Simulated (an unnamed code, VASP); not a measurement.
**Ga3Sb in VASP and in the unnamed code**

Contents of INCAR:

```
SYSTEM = Ga3Sb
ALGO = Fast ; EDIFF = 1E-7
ENCUT = 520 ; GGA = PE
ISIF = 2 ; ISMEAR = 0
LASPH = .True. ; LCHARG = .False.
LREAL = .False. ; LWAVE = .False.
NBANDS = 30 ; NELM = 60
PREC = Accurate ; SIGMA = 0.1
```

File KPOINTS:

```
k-points
0
Gamma
  8 8 10
  0 0 0
```

The input POSCAR:

```
Ga3Sb
1.0
   -2.1663035178      2.2355012328      4.7837803967
    2.1768057997     -2.1594491492      4.7540546699
    2.1316198708      2.1247655022     -4.7492920627
Ga Sb
3 1
Direct
    0.7334914133      0.2470501042      0.4865546657
    0.2783381382      0.7467488515      0.5360117307
    0.5246407021      0.5064318203      0.0430161733
   -0.0078591349      0.0201597797     -0.0046949989
```

Input for the unnamed code:

```yaml
crystal:
  lattice:
    - [-2.1663035178, 2.2355012328, 4.7837803967]
    - [2.1768057997, -2.1594491492, 4.7540546699]
    - [2.1316198708, 2.1247655022, -4.7492920627]
  atoms:
    - { symbol: Ga, position: [0.7334914133, 0.2470501042, 0.4865546657] }
    - { symbol: Ga, position: [0.2783381382, 0.7467488515, 0.5360117307] }
    - { symbol: Ga, position: [0.5246407021, 0.5064318203, 0.0430161733] }
    - { symbol: Sb, position: [-0.0078591349, 0.0201597797, -0.0046949989] }
basis:
  ecutwfc: 600
kpoints:
  mp_grid: { grid: [8, 8, 10] }
hamiltonian:
  xc: pbe
scf:
  occupations: { method: gaussian, width: 0.1 }
output:
  forces: true
  stress: true
  eigenvalues: true
```

Change from the starting cell: ecut displaced: 600 eV.

Alike in both runs: task single point; functional PBE; k mesh 8 × 8 × 10; occupations gaussian, width 0.1 eV; no spin polarisation.

```csv
,VASP,unnamed code
version,VASP 6.6.1,unnamed code
potentials or method,"VASP PAW PBE potentials, release 64 (Ga_d, Sb)","scalar-relativistic, plane waves, PAW"
plane-wave cutoff (eV),520,600
valence electrons in the cell,44,54
```

The unnamed code gave:

| Quantity | Value |
| --- | --- |
| gap on the k mesh at the Fermi level (eV) | none |
| pressure (GPa) | -0.3 |
| traceless stress, the component that is largest in VASP (GPa) | 0.48 |
| rms of the force components (eV/Å) | 0.161 |

Task: Which values does VASP return?

Result: gap on the k mesh at the Fermi level (eV): none; pressure (GPa): -0.2; traceless stress, the component that is largest in VASP (GPa): 0.49; rms of the force components (eV/Å): 0.164.

Atom by atom the forces differ by 0.003 eV/Å (rms over components). A gap of «none» marks a metal or a gap that the smearing closes. VASP's potentials hold 44 valence electrons a cell and the unnamed code's 54, so a difference there can come from the potentials and not from the codes.

Neither program's run includes spin-orbit coupling.

How long it took:

- unnamed code: 116 s of wall time on 1 thread of an Arm Neoverse V2, started by `dft run input.yaml --threads 1 --pin off --max-ram 2560MiB --backend cpu --events-out ev --progress --plain --runs-dir out`.

Each time is that of a single run on a host shared with other jobs, which can slow it. A time includes anything else that the run computed. The unnamed code was a development build.
